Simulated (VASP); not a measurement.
# Sc (Fm-3m) in VASP: further runs

Sc is run at these levels: PBE; tasks: single point.

Everything below comes from runs of VASP 6.6.1. Logs are shortened: lines on timing, memory, paths and dates and some standing lists are left out, and cuts for length are marked.

## Step 1: The cell of the first run

It takes space group Fm-3m (No. 225, cubic). The conventional cell has a = 4.525 Å, b = 4.525 Å, c = 4.525 Å, α = 90.00°, β = 90.00°, γ = 90.00°. Within 4.2 Å of Sc (site symmetry m-3m) lie 12 Sc at 3.20 Å.

## Step 2: Single point, PBE (volume scaled by 0.9405)

Contents of INCAR:

```
PREC = Accurate
ENCUT = 520
EDIFF = 1E-6
ISMEAR = -1
SIGMA = 0.03
LREAL = False
LASPH = True
NELM = 80
ALGO = Normal
ISIF = 2
LWAVE = False
LCHARG = False
GGA = PE
NBANDS = 12
```

Contents of KPOINTS:

```
Automatic mesh
0
Gamma
  13 13 13
```

Contents of POSCAR:

```
Sc
1.0
    0.0000000000      2.2626268238      2.2626268238
    2.2626268238      0.0000000000      2.2626268238
    2.2626268238      2.2626268238      0.0000000000
Sc
1
Direct
    0.0000000000      0.0000000000      0.0000000000
```

Potentials or basis: VASP PAW PBE potentials, release 64 (Sc_sv).

Started as:

```sh
cat potpaw_PBE.64/Sc_sv/POTCAR > POTCAR
mpirun -np 1 vasp_std > vasp.out
```

OUTCAR:

```text
PREC = Accurate
   ENCUT = 520
   EDIFF = 1E-6
   ISMEAR = -1
   LREAL = False
   LASPH = True
   NELM = 80
   ISIF = 2
   GGA = PE

 ion  position               nearest neighbor table
   1  0.000  0.000  0.000-

  LATTYP: Found a face centered cubic cell.
 ALAT       =     4.5252536476

  Lattice vectors:

 A1 = (   0.0000000000,   2.2626268238,   2.2626268238)
 A2 = (   2.2626268238,   0.0000000000,   2.2626268238)
 A3 = (   2.2626268238,   2.2626268238,   0.0000000000)

Analysis of symmetry for initial positions (statically):
=====================================================================
 Subroutine PRICEL returns:
 Original cell was already a primitive cell.

 Routine SETGRP: Setting up the symmetry group for a
 face centered cubic supercell.

 Subroutine GETGRP returns: Found 48 space group operations
 (whereof 48 operations were pure point group operations)
 out of a pool of 48 trial point group operations.

The static configuration has the point symmetry O_h .

Analysis of symmetry for dynamics (positions and initial velocities):
=====================================================================
 Subroutine PRICEL returns:
 Original cell was already a primitive cell.

 Routine SETGRP: Setting up the symmetry group for a
 face centered cubic supercell.

 Subroutine GETGRP returns: Found 48 space group operations
 (whereof 48 operations were pure point group operations)
 out of a pool of 48 trial point group operations.

The dynamic configuration has the point symmetry O_h .

 Subroutine INISYM returns: Found 48 space group operations
 (whereof 48 operations are pure point group operations),
 and found     1 'primitive' translations

----------------------------------------------------------------------------------------

                                     Primitive cell

  volume of cell :      23.1669

  direct lattice vectors                    reciprocal lattice vectors
     0.000000000  2.262626824  2.262626824    -0.220982088  0.220982088  0.220982088
     2.262626824  0.000000000  2.262626824     0.220982088 -0.220982088  0.220982088
     2.262626824  2.262626824  0.000000000     0.220982088  0.220982088 -0.220982088

  length of vectors
     3.199837541  3.199837541  3.199837541     0.382752204  0.382752204  0.382752204

  position of ions in fractional coordinates (direct lattice)
     0.000000000  0.000000000  0.000000000

  ion indices of the primitive-cell ions
   primitive index   ion index
                 1           1

----------------------------------------------------------------------------------------

 KPOINTS: Automatic mesh

Automatic generation of k-mesh.
 Grid dimensions read from file:
 generate k-points for:   13   13   13

 Generating k-lattice:

  Cartesian coordinates                     Fractional coordinates (reciprocal lattice)
    -0.016998622  0.016998622  0.016998622     0.076923077  0.000000000  0.000000000
     0.016998622 -0.016998622  0.016998622     0.000000000  0.076923077  0.000000000
     0.016998622  0.016998622 -0.016998622     0.000000000  0.000000000  0.076923077

  Length of vectors
     0.029442477  0.029442477  0.029442477

  Shift w.r.t. Gamma in fractional coordinates (k-lattice)
     0.000000000  0.000000000  0.000000000

 Subroutine IBZKPT returns following result:
 ===========================================

 Found     84 irreducible k-points:

 Following reciprocal coordinates:
            Coordinates               Weight
  0.000000  0.000000  0.000000      1.000000
  0.076923  0.000000  0.000000      8.000000
  0.153846  0.000000  0.000000      8.000000
  0.230769  0.000000  0.000000      8.000000
  0.307692  0.000000  0.000000      8.000000
  0.384615  0.000000  0.000000      8.000000
[... 16 lines left out ...]
  0.384615  0.153846  0.000000     24.000000
  0.461538  0.153846  0.000000     24.000000
 [... further k-points ...]
   k-points           NKPTS =     84   k-points in BZ     NKDIM =     84   number of bands    NBANDS=     12
   number of dos      NEDOS =    301   number of ions     NIONS =      1
   total plane-waves  NPLWV =  13824
   dimension x,y,z NGX =    24 NGY =   24 NGZ =   24
   dimension x,y,z NGXF=    48 NGYF=   48 NGZF=   48
   ions per type =               1
   NGX,Y,Z   is equivalent  to a cutoff of  12.47, 12.47, 12.47 a.u.
   NGXF,Y,Z  is equivalent  to a cutoff of  24.94, 24.94, 24.94 a.u.
 SYSTEM =  unknown system
   PREC   = accura    normal or accurate (medium, high low for compatibility)
   ISTART =      0    job   : 0-new  1-cont  2-samecut
   ICHARG =      2    charge: 1-file 2-atom 10-const
   ISPIN  =      1    spin polarized calculation?
   LNONCOLLINEAR =      F non collinear calculations
   LSORBIT =      F    spin-orbit coupling
   LASPH  =      T    aspherical Exc in radial PAW
   ENCUT  =  520.0 eV  38.22 Ry    6.18 a.u.   5.95  5.95  5.95*2*pi/ulx,y,z
   NELM   =     80;   NELMIN=  2; NELMDL= -5     # of ELM steps
   EDIFF  = 0.1E-05   stopping-criterion for ELM
   LREAL  =      F    real-space projection
   EDIFFG = 0.1E-04   stopping-criterion for IOM
   NSW    =      0    number of steps for IOM
   IBRION =     -1    ionic relax: 0-MD 1-quasi-New 2-CG
   NFREE  =      0    steps in history (QN), initial steepest desc. (CG)
   ISIF   =      2    stress and relaxation
   ISYM   =      2    0-nonsym 1-usesym 2-fastsym
   POTIM  = 0.5000    time-step for ionic-motion
   TEBEG  =    0.0;   TEEND  =   0.0 temperature during run
   PSTRESS=    0.0 pullay stress
   NELECT =      11.0000    total number of electrons
   NUPDOWN=      -1.0000    fix difference up-down
   EMIN   =  10.00;   EMAX   =-10.00  energy-range for DOS
   EFERMI =   0.00;   METHOD = LEGACY
   ISMEAR =    -1;   SIGMA  =   0.03  broadening in eV -4-tet -1-fermi 0-gaus
   EFERMI_NEDOS =   21; number of points for ismear=-14 and -15
   IALGO  =     38    algorithm
   IMIX   =      4    mixing-type and parameters
     AMIX     =   0.40;   BMIX     =  1.00
     AMIX_MAG =   1.60;   BMIX_MAG =  1.00
  volume/ion in A,a.u.               =      23.17       156.34
  Fermi-wavevector in a.u.,A,eV,Ry     =   1.277172  2.413506 22.193400  1.631169
  Thomas-Fermi vector in A             =   2.409787
   LORBIT       =      0    0 simple, 1 ext, 2 COOP (PROOUT), +10 PAW based schemes
   GGA     = PE    functional components
   LHFCALC =     F    Hartree Fock is set to
   AEXX    =    0.0000 exact exchange contribution
   IVDW    =     0    specifies the selected vdW correction
   LEPSILON=     F    determine dielectric tensor
   LRPA    =     F    only Hartree local field effects (RPA)
 non-spin polarized calculation
  energy-cutoff  :      520.00
  volume of cell :       23.17
 maximum number of plane-waves:       632
   NGX = 11   NGY = 11   NGZ = 11

 number of electron      10.9999999 magnetization

 Free energy of the ion-electron system (eV)
  ---------------------------------------------------
  ext. energy  EPLUGINS =         0.00000000
  ---------------------------------------------------
  free energy    TOTEN  =        -6.18775879 eV

  energy without entropy =       -6.18214249  energy(sigma->0) =       -6.18495064

 E-fermi :   4.1222     XC(G=0): -10.1242

 val. band max:        4.1146127713   @ k =  -0.4615   0.3077   0.1538
 cond. band min:       4.1226645460   @ k =   0.4615   0.1538   0.0000
 fundamental gap:      0.0080517748
 Fermi energy:         4.1221659676

 k-point     1 :       0.0000    0.0000    0.0000
  band No.  band energies     occupation
      1     -45.1497      2.00000
      2     -23.5282      2.00000
      3     -23.5282      2.00000
      4     -23.5282      2.00000
      5      -1.1900      2.00000
      6       5.7848      0.00000
      7       5.7848      0.00000
      8       5.7848      0.00000
      9       7.2810      0.00000
     10       7.2810      0.00000
     11      16.9598      0.00000
     12      20.6068      0.00000

 k-point     2 :       0.0769    0.0000    0.0000
  band No.  band energies     occupation
      1     -45.1454      2.00000
      2     -23.5571      2.00000
      3     -23.5319      2.00000
      4     -23.5319      2.00000
      5      -1.0313      2.00000
      6       5.6640      0.00000
      7       5.8443      0.00000
      8       5.8443      0.00000
      9       7.2383      0.00000
     10       7.2383      0.00000
     11      17.1170      0.00000
     12      19.4192      0.00000

 k-point     3 :       0.1538    0.0000    0.0000
  band No.  band energies     occupation
      1     -45.1331      2.00000
      2     -23.6365      2.00000
      3     -23.5419      2.00000
      4     -23.5419      2.00000
      5      -0.5729      2.00000
      6       5.3548      0.00000
      7       5.9729      0.00000
      8       5.9729      0.00000
      9       7.1744      0.00000
     10       7.1744      0.00000
     11      17.0712      0.00000
     12      17.9397      0.00000
[... 286 lines left out ...]
 k-point    23 :       0.3846    0.1538    0.0000
  band No.  band energies     occupation
      1     -45.0824      2.00000
      2     -23.8881      2.00000
      3     -23.6211      2.00000
      4     -23.6121      2.00000
      5       1.6764      2.00000
      6       4.3056      0.00441
      7       5.4458      0.00000
      8       6.2710      0.00000
      9       7.7096      0.00000
     10       8.1072      0.00000
     11      13.4492      0.00000
     12      17.0870      0.00000

 k-point    24 :       0.4615    0.1538    0.0000
  band No.  band energies     occupation
      1     -45.0705      2.00000
      2     -23.9527      2.00000
      3     -23.6444      2.00000
      4     -23.6162      2.00000
      5       2.3947      2.00000
      6       4.1227      0.99169
      7       5.3142      0.00000
      8       6.1380      0.00000
      9       8.2854      0.00000
     10       8.3675      0.00000
     11      11.9957      0.00000
     12      16.5515      0.00000

 [... further k-points ...]
[... 5 lines left out ...]
  --------------------------------------------------------------------------------------
  -------------------------------------------------------------------------------------
  Total        0.5003941      0.5003941      0.5003941      0.0000000     -0.0000000      0.0000000
  in kB       34.6062082     34.6062082     34.6062082      0.0000000     -0.0000000      0.0000000
  external PRESSURE =      34.6062082 kB  Pullay stress =       0.0000000 kB

 VOLUME and BASIS-vectors are now :
 -----------------------------------------------------------------------------
  energy-cutoff  :      520.00
  volume of cell :       23.17
      direct lattice vectors                 reciprocal lattice vectors
     0.000000000  2.262626824  2.262626824    -0.220982088  0.220982088  0.220982088
     2.262626824  0.000000000  2.262626824     0.220982088 -0.220982088  0.220982088
     2.262626824  2.262626824  0.000000000     0.220982088  0.220982088 -0.220982088

 POSITION                                       TOTAL-FORCE (eV/Angst)
 -----------------------------------------------------------------------------------
      0.00000      0.00000      0.00000         0.000000      0.000000     -0.000000
 -----------------------------------------------------------------------------------
    total drift:                               -0.000000      0.000000      0.000000

  FREE ENERGIE OF THE ION-ELECTRON SYSTEM (eV)
  ---------------------------------------------------
  free  energy   TOTEN  =        -6.1877587942 eV

  energy  without entropy=       -6.1821424902  energy(sigma->0) =       -6.18495064
```

Run time: 8.9 s. Hardware: 1 thread of Intel Xeon 6975P-C (Granite Rapids), shared host; peak memory 0.15 GiB.

What came out:

```yaml
Free_energy: -6.1878 eV
Pressure: 3.5 GPa
```

Levels at points of the mesh, in eV from the Fermi level:
| k point | band 1 | band 2 | band 3 | band 4 | band 5 | band 6 | band 7 | band 8 | band 9 | band 10 |
| --- | --- | --- | --- | --- | --- | --- | --- | --- | --- | --- |
| (0.00, 0.00, 0.00) | -49.27 | -27.65 | -27.65 | -27.65 | -5.31 | 1.66 | 1.66 | 1.66 | 3.16 | 3.16 |

## Step 3: Single point, PBE (volume scaled by 0.97)

INCAR is that of step 2.

KPOINTS is that of step 2.

Contents of POSCAR:

```
Sc
1.0
    0.0000000000      2.2860404442      2.2860404442
    2.2860404442      0.0000000000      2.2860404442
    2.2860404442      2.2860404442      0.0000000000
Sc
1
Direct
    0.0000000000      0.0000000000      0.0000000000
```

Potentials or basis: VASP PAW PBE potentials, release 64 (Sc_sv).

Started as:

```sh
cat potpaw_PBE.64/Sc_sv/POTCAR > POTCAR
mpirun -np 1 vasp_std > vasp.out
```

Run time: 8.8 s. Hardware: 1 thread of Intel Xeon 6975P-C (Granite Rapids), shared host; peak memory 0.14 GiB.

It converged, with:

| Item | Value |
| --- | --- |
| Free energy | -6.1996 eV |
| Pressure | 1.7 GPa |

Levels at points of the mesh, in eV from the Fermi level:
| k point | band 2 | band 3 | band 4 | band 5 | band 6 | band 7 | band 8 | band 9 |
| --- | --- | --- | --- | --- | --- | --- | --- | --- |
| (0.00, 0.00, 0.00) | -27.75 | -27.75 | -27.75 | -5.25 | 1.62 | 1.62 | 1.62 | 3.06 |

## Step 4: Single point, PBE (volume scaled by 1.03)

Contents of INCAR:

```
SYSTEM = Sc
ALGO = Normal ; EDIFF = 1E-6
ENCUT = 520 ; GGA = PE
ISIF = 2 ; ISMEAR = -1
LASPH = .True. ; LCHARG = .False.
LREAL = .False. ; LWAVE = .False.
NBANDS = 12 ; NELM = 60
PREC = Accurate ; SIGMA = 0.03
```

Contents of KPOINTS:

```
k-points
0
Gamma
  13 13 13
  0 0 0
```

Contents of POSCAR:

```
Sc
1.0
    0.0000000000      2.3322355254      2.3322355254
    2.3322355254      0.0000000000      2.3322355254
    2.3322355254      2.3322355254      0.0000000000
Sc
1
Direct
    0.0000000000      0.0000000000      0.0000000000
```

Started as:

```sh
cat potpaw_PBE.64/Sc_sv/POTCAR > POTCAR
mpirun -np 1 vasp_std > vasp.out
```

It took 19 s on 1 thread of Intel Xeon 6975P-C (Granite Rapids), shared host; peak memory 0.16 GiB.

The run converged. Its results:

```yaml
Free_energy: -6.2010 eV
Pressure: -1.4 GPa
```

Levels at points of the mesh, in eV from the Fermi level:
```
           k point  band 3  band 4  band 5  band 6  band 7  band 8
(0.00, 0.00, 0.00)  -27.95  -27.95   -5.13    1.54    1.54    1.54
```

## Step 5: The runs side by side

| cell | gap on the mesh (eV) | pressure (GPa) |
| --- | --- | --- |
| a = 3.200 Å, angles 60.0°, 1 atom | none | 3.5 |
| a = 3.233 Å, angles 60.0°, 1 atom | none | 1.7 |
| a = 3.298 Å, angles 60.0°, 1 atom | none | -1.4 |

Alike in all rows: task single point; level PBE; potentials or basis VASP PAW PBE potentials, release 64 (Sc_sv); no spin polarisation; k mesh 13 × 13 × 13; cutoff (eV) 520; smearing fermi-dirac 0.03 eV.

Absolute energies hang on the potentials; compare differences alone.
